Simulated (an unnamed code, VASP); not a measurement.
## SiO2 in VASP and in the unnamed code

```
Si O
1.0
     7.08175    0.00000    0.00000
     0.00000    7.08175    0.00000
     0.00000    0.00000    7.08175
Si O
8 16
Cartesian
  6.9198 3.7029 3.3789
  3.7029 3.3789 6.9198
  3.3789 6.9198 3.7029
  0.1620 0.1620 0.1620
  5.0576 5.5650 1.5168
  5.5650 1.5168 5.0576
  1.5168 5.0576 5.5650
  2.0241 2.0241 2.0241
  6.0954 2.3570 3.7718
  2.5545 1.1839 3.3099
  0.9864 5.8979 6.8508
  1.1839 3.3099 2.5545
  6.8508 0.9864 5.8979
  3.3099 2.5545 1.1839
  2.3570 3.7718 6.0954
  3.7718 6.0954 2.3570
  1.0920 1.0920 1.0920
  2.4489 5.9898 4.6328
  4.6328 2.4489 5.9898
  5.9898 4.6328 2.4489
  4.5272 4.7248 0.2310
  0.2310 4.5272 4.7248
  4.7248 0.2310 4.5272
  6.0479 6.8508 0.9864
```

Alike in both runs: task electric field gradients; functional PBE; k mesh 3 × 3 × 3; occupations fermi-dirac, width 0.02 eV; no spin polarisation.

```csv
,VASP,unnamed code
version,VASP 6.6.1,unnamed code
potentials or method,"VASP PAW PBE potentials, release 64 (Si, O)","plane-wave PAW, scalar-relativistic"
plane-wave cutoff (eV),520,420
valence electrons in the cell,128,128
```

|  | VASP | unnamed code | unnamed code less VASP |
| --- | --- | --- | --- |
| gap on the k mesh at the Fermi level (eV) | 5.70 | 5.70 | +0.001 |
| pressure (GPa) | 2.0 | 1.9 | -0.09 |
| traceless stress, the component that is largest in VASP (GPa) | -1.25 | -1.25 | -0.002 |
| rms of the force components (eV/Å) | 1.031 | 1.024 | -0.0077 |
| size of Vzz on the site where it differs most (V/Å²) | 102.0 | 110.5 | +8.49 |

Atom by atom the forces differ by 0.014 eV/Å (rms over components). The functional is the same, so the differences come from potentials, cutoffs and numerics.

How long it took:

- unnamed code: 54 s of wall time on 1 thread of an Intel Xeon Platinum 8259CL (Skylake/Cascade Lake), started by `dft run input.yaml --threads 1 --pin off --max-ram 3072MiB --backend cpu --events-out ev --progress --plain --runs-dir out`.

Each time is that of a single run on a shared host, so it is rough. A time includes anything else that the run computed. The unnamed code was a development build.
